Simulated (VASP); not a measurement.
# C (Fm-3m) in VASP: settings compared

C is run at these levels: LDA, r2SCAN, PBEsol; tasks: electric field gradients.

Everything below comes from runs of VASP 6.6.1. Logs are shortened: lines on timing, memory, paths and dates and some standing lists are left out, and cuts for length are marked.

### 1 The cell of the first run

The structure is cubic, space group Fm-3m (No. 225). The conventional cell has a = 3.086 Å, b = 3.086 Å, c = 3.086 Å, α = 90.00°, β = 90.00°, γ = 90.00°. C (site symmetry m-3m) has 12 C at 2.18 Å within 2.9 Å.

### 2 Electric field gradients, LDA

Contents of INCAR:

```
SYSTEM = C
PREC     = Accurate       ! precision mode
ENCUT    = 520            ! plane-wave cutoff, eV
EDIFF    = 1E-8           ! SCF threshold, eV
ISMEAR   = -1             ! smearing method
SIGMA    = 0.03           ! smearing width, eV
LREAL    = .FALSE.        ! projectors in reciprocal space
LASPH    = .TRUE.         ! aspherical terms in the spheres
NELM     = 60             ! most SCF steps
ALGO     = Normal         ! electronic algorithm
ISIF     = 2              ! what is computed and relaxed
LWAVE    = .FALSE.        ! write WAVECAR
LCHARG   = .FALSE.        ! write CHGCAR
GGA      = CA             ! functional
LEFG     = .TRUE.       
NBANDS   = 8              ! bands
```

Contents of KPOINTS:

```
Automatic mesh
0
G
  16 16 16
  0 0 0
```

Contents of POSCAR:

```
C
1.0
    0.0000000000      1.5429626004      1.5429626004
    1.5429626004      0.0000000000      1.5429626004
    1.5429626004      1.5429626004      0.0000000000
C
1
Direct
    0.0000000000      0.0000000000      0.0000000000
```

Potentials or basis: VASP PAW LDA potentials, release 64 (C).

Started as:

```bash
> cat potpaw_LDA.64/C/POTCAR > POTCAR
> mpirun -np 1 vasp_std > vasp.out
```

OUTCAR:

```text
SYSTEM = C
   PREC = Accurate
   ENCUT = 520
   EDIFF = 1E-8
   ISMEAR = -1
   LREAL = .FALSE.
   LASPH = .TRUE.
   NELM = 60
   ISIF = 2
   GGA = CA

 ion  position               nearest neighbor table
   1  0.000  0.000  0.000-

  LATTYP: Found a face centered cubic cell.
 ALAT       =     3.0859252008

  Lattice vectors:

 A1 = (   0.0000000000,   1.5429626004,   1.5429626004)
 A2 = (   1.5429626004,   0.0000000000,   1.5429626004)
 A3 = (   1.5429626004,   1.5429626004,   0.0000000000)

Analysis of symmetry for initial positions (statically):
=====================================================================
 Subroutine PRICEL returns:
 Original cell was already a primitive cell.

 Routine SETGRP: Setting up the symmetry group for a
 face centered cubic supercell.

 Subroutine GETGRP returns: Found 48 space group operations
 (whereof 48 operations were pure point group operations)
 out of a pool of 48 trial point group operations.

The static configuration has the point symmetry O_h .

Analysis of symmetry for dynamics (positions and initial velocities):
=====================================================================
 Subroutine PRICEL returns:
 Original cell was already a primitive cell.

 Routine SETGRP: Setting up the symmetry group for a
 face centered cubic supercell.

 Subroutine GETGRP returns: Found 48 space group operations
 (whereof 48 operations were pure point group operations)
 out of a pool of 48 trial point group operations.

The dynamic configuration has the point symmetry O_h .

 Subroutine INISYM returns: Found 48 space group operations
 (whereof 48 operations are pure point group operations),
 and found     1 'primitive' translations

----------------------------------------------------------------------------------------

                                     Primitive cell

  volume of cell :       7.3468

  direct lattice vectors                    reciprocal lattice vectors
     0.000000000  1.542962600  1.542962600    -0.324051924  0.324051924  0.324051924
     1.542962600  0.000000000  1.542962600     0.324051924 -0.324051924  0.324051924
     1.542962600  1.542962600  0.000000000     0.324051924  0.324051924 -0.324051924

  length of vectors
     2.182078636  2.182078636  2.182078636     0.561274397  0.561274397  0.561274397

  position of ions in fractional coordinates (direct lattice)
     0.000000000  0.000000000  0.000000000

  ion indices of the primitive-cell ions
   primitive index   ion index
                 1           1

----------------------------------------------------------------------------------------

 KPOINTS: Automatic mesh

Automatic generation of k-mesh.
 Grid dimensions read from file:
 generate k-points for:   16   16   16

 Generating k-lattice:

  Cartesian coordinates                     Fractional coordinates (reciprocal lattice)
    -0.020253245  0.020253245  0.020253245     0.062500000  0.000000000  0.000000000
     0.020253245 -0.020253245  0.020253245     0.000000000  0.062500000  0.000000000
     0.020253245  0.020253245 -0.020253245     0.000000000  0.000000000  0.062500000

  Length of vectors
     0.035079650  0.035079650  0.035079650

  Shift w.r.t. Gamma in fractional coordinates (k-lattice)
     0.000000000  0.000000000  0.000000000

 Subroutine IBZKPT returns following result:
 ===========================================

 Found    145 irreducible k-points:

 Following reciprocal coordinates:
            Coordinates               Weight
  0.000000  0.000000  0.000000      1.000000
  0.062500  0.000000  0.000000      8.000000
  0.125000  0.000000  0.000000      8.000000
  0.187500  0.000000  0.000000      8.000000
  0.250000  0.000000  0.000000      8.000000
  0.312500  0.000000  0.000000      8.000000
[... 16 lines left out ...]
 -0.125000  0.062500  0.000000     24.000000
 -0.062500  0.062500  0.000000     12.000000
 [... further k-points ...]
   k-points           NKPTS =    145   k-points in BZ     NKDIM =    145   number of bands    NBANDS=      8
   number of dos      NEDOS =    301   number of ions     NIONS =      1
   total plane-waves  NPLWV =   4096
   dimension x,y,z NGX =    16 NGY =   16 NGZ =   16
   dimension x,y,z NGXF=    32 NGYF=   32 NGZF=   32
   ions per type =               1
   NGX,Y,Z   is equivalent  to a cutoff of  12.19, 12.19, 12.19 a.u.
   NGXF,Y,Z  is equivalent  to a cutoff of  24.38, 24.38, 24.38 a.u.
 SYSTEM =  C
   PREC   = accura    normal or accurate (medium, high low for compatibility)
   ISTART =      0    job   : 0-new  1-cont  2-samecut
   ICHARG =      2    charge: 1-file 2-atom 10-const
   ISPIN  =      1    spin polarized calculation?
   LNONCOLLINEAR =      F non collinear calculations
   LSORBIT =      F    spin-orbit coupling
   LASPH  =      T    aspherical Exc in radial PAW
   ENCUT  =  520.0 eV  38.22 Ry    6.18 a.u.   4.06  4.06  4.06*2*pi/ulx,y,z
   NELM   =     60;   NELMIN=  2; NELMDL= -5     # of ELM steps
   EDIFF  = 0.1E-07   stopping-criterion for ELM
   LREAL  =      F    real-space projection
   EDIFFG = 0.1E-06   stopping-criterion for IOM
   NSW    =      0    number of steps for IOM
   IBRION =     -1    ionic relax: 0-MD 1-quasi-New 2-CG
   NFREE  =      0    steps in history (QN), initial steepest desc. (CG)
   ISIF   =      2    stress and relaxation
   ISYM   =      2    0-nonsym 1-usesym 2-fastsym
   POTIM  = 0.5000    time-step for ionic-motion
   TEBEG  =    0.0;   TEEND  =   0.0 temperature during run
   PSTRESS=    0.0 pullay stress
   NELECT =       4.0000    total number of electrons
   NUPDOWN=      -1.0000    fix difference up-down
   EMIN   =  10.00;   EMAX   =-10.00  energy-range for DOS
   EFERMI =   0.00;   METHOD = LEGACY
   ISMEAR =    -1;   SIGMA  =   0.03  broadening in eV -4-tet -1-fermi 0-gaus
   EFERMI_NEDOS =   21; number of points for ismear=-14 and -15
   IALGO  =     38    algorithm
   IMIX   =      4    mixing-type and parameters
     AMIX     =   0.40;   BMIX     =  1.00
     AMIX_MAG =   1.60;   BMIX_MAG =  1.00
  volume/ion in A,a.u.               =       7.35        49.58
  Fermi-wavevector in a.u.,A,eV,Ry     =   1.336789  2.526164 24.313666  1.787004
  Thomas-Fermi vector in A             =   2.465388
   LORBIT       =      0    0 simple, 1 ext, 2 COOP (PROOUT), +10 PAW based schemes
   GGA     = CA    functional components
   LHFCALC =     F    Hartree Fock is set to
   AEXX    =    0.0000 exact exchange contribution
   IVDW    =     0    specifies the selected vdW correction
   LEPSILON=     F    determine dielectric tensor
   LRPA    =     F    only Hartree local field effects (RPA)
 non-spin polarized calculation
  energy-cutoff  :      520.00
  volume of cell :        7.35
 maximum number of plane-waves:       210
   NGX =  9   NGY =  9   NGZ =  9

 number of electron       4.0000000 magnetization

 Free energy of the ion-electron system (eV)
  ---------------------------------------------------
  ext. energy  EPLUGINS =         0.00000000
  ---------------------------------------------------
  free energy    TOTEN  =        -5.49680582 eV

  energy without entropy =       -5.49528255  energy(sigma->0) =       -5.49604419

 E-fermi :   7.5798     XC(G=0): -12.7850

 val. band max:        7.4967770368   @ k =   0.4375   0.2500   0.1250
 cond. band min:       7.5849455356   @ k =  -0.3750   0.2500   0.0000
 fundamental gap:      0.0881684988
 Fermi energy:         7.5797978642

 k-point     1 :       0.0000    0.0000    0.0000
  band No.  band energies     occupation
      1     -11.0229      2.00000
      2      15.3513      0.00000
      3      15.3513      0.00000
      4      15.3513      0.00000
      5      37.4892      0.00000
      6      37.4892      0.00000
      7      37.4892      0.00000
      8      38.4112      0.00000

 k-point     2 :       0.0625    0.0000    0.0000
  band No.  band energies     occupation
      1     -10.8682      2.00000
      2      14.8951      0.00000
      3      15.2719      0.00000
      4      15.2719      0.00000
      5      36.0334      0.00000
      6      37.7171      0.00000
      7      37.7171      0.00000
      8      38.3354      0.00000

 k-point     3 :       0.1250    0.0000    0.0000
  band No.  band energies     occupation
      1     -10.4050      2.00000
      2      13.5717      0.00000
      3      15.0539      0.00000
      4      15.0539      0.00000
      5      34.1650      0.00000
      6      38.1052      0.00000
      7      38.2262      0.00000
      8      38.2262      0.00000
[... 210 lines left out ...]
 k-point    23 :      -0.1250    0.0625    0.0000
  band No.  band energies     occupation
      1     -10.0454      2.00000
      2      12.9644      0.00000
      3      14.2216      0.00000
      4      15.2078      0.00000
      5      33.3222      0.00000
      6      37.4308      0.00000
      7      38.5335      0.00000
      8      38.7430      0.00000

 k-point    24 :      -0.0625    0.0625    0.0000
  band No.  band energies     occupation
      1     -10.6107      2.00000
      2      14.3993      0.00000
      3      14.7225      0.00000
      4      15.3266      0.00000
      5      34.6833      0.00000
      6      37.9747      0.00000
      7      38.0375      0.00000
      8      38.3045      0.00000

 [... further k-points ...]
[... 5 lines left out ...]
  --------------------------------------------------------------------------------------
  -------------------------------------------------------------------------------------
  Total       -0.4456915     -0.4456915     -0.4456915     -0.0000000      0.0000000      0.0000000
  in kB      -97.1960790    -97.1960790    -97.1960790     -0.0000000      0.0000000      0.0000000
  external PRESSURE =     -97.1960790 kB  Pullay stress =       0.0000000 kB

 VOLUME and BASIS-vectors are now :
 -----------------------------------------------------------------------------
  energy-cutoff  :      520.00
  volume of cell :        7.35
      direct lattice vectors                 reciprocal lattice vectors
     0.000000000  1.542962600  1.542962600    -0.324051924  0.324051924  0.324051924
     1.542962600  0.000000000  1.542962600     0.324051924 -0.324051924  0.324051924
     1.542962600  1.542962600  0.000000000     0.324051924  0.324051924 -0.324051924

 POSITION                                       TOTAL-FORCE (eV/Angst)
 -----------------------------------------------------------------------------------
      0.00000      0.00000      0.00000        -0.000000      0.000000      0.000000
 -----------------------------------------------------------------------------------
    total drift:                               -0.000000      0.000000     -0.000000

  FREE ENERGIE OF THE ION-ELECTRON SYSTEM (eV)
  ---------------------------------------------------
  free  energy   TOTEN  =        -5.4968058220 eV

  energy  without entropy=       -5.4952825518  energy(sigma->0) =       -5.49604419

 Electric field gradients (V/A^2)
---------------------------------------------------------------------
 ion       V_xx      V_yy      V_zz      V_xy      V_xz      V_yz
---------------------------------------------------------------------
   1       0.000    -0.000     0.000    -0.000    -0.000    -0.000
---------------------------------------------------------------------

 Electric field gradients after diagonalization (V/A^2)
 (convention: |V_zz| > |V_xx| > |V_yy|)
----------------------------------------------------------------------
 ion       V_xx      V_yy      V_zz     asymmetry (V_yy - V_xx)/ V_zz
----------------------------------------------------------------------
   1       0.000     0.000    -0.000       0.000
----------------------------------------------------------------------

           NMR quadrupolar parameters

 Cq : quadrupolar parameter    Cq=e*Q*V_zz/h
 eta: asymmetry parameters     (V_yy - V_xx)/ V_zz
 Q  : nuclear electric quadrupole moment in mb (millibarn)
----------------------------------------------------------------------
 ion       Cq(MHz)       eta       Q (mb)
----------------------------------------------------------------------
   1      -0.000       0.000       1.000
----------------------------------------------------------------------
```

Wall time 4.9 s (1 thread of Intel Xeon Platinum 8259CL at 2.50GHz (Skylake/Cascade Lake), shared host); peak memory 0.11 GiB.

Results:

```
Free energy            : -5.4968 eV
Pressure               : -9.7 GPa
Band gap on the k mesh : zero (band 2 reaches 15.35 eV, above the bottom of band 3 at 4.04 eV)
```

Caveat: without QUAD_EFG the Cq values of the log hold for a quadrupole moment of 1 mb, not for the nuclei.

[end of part 1 of 3]
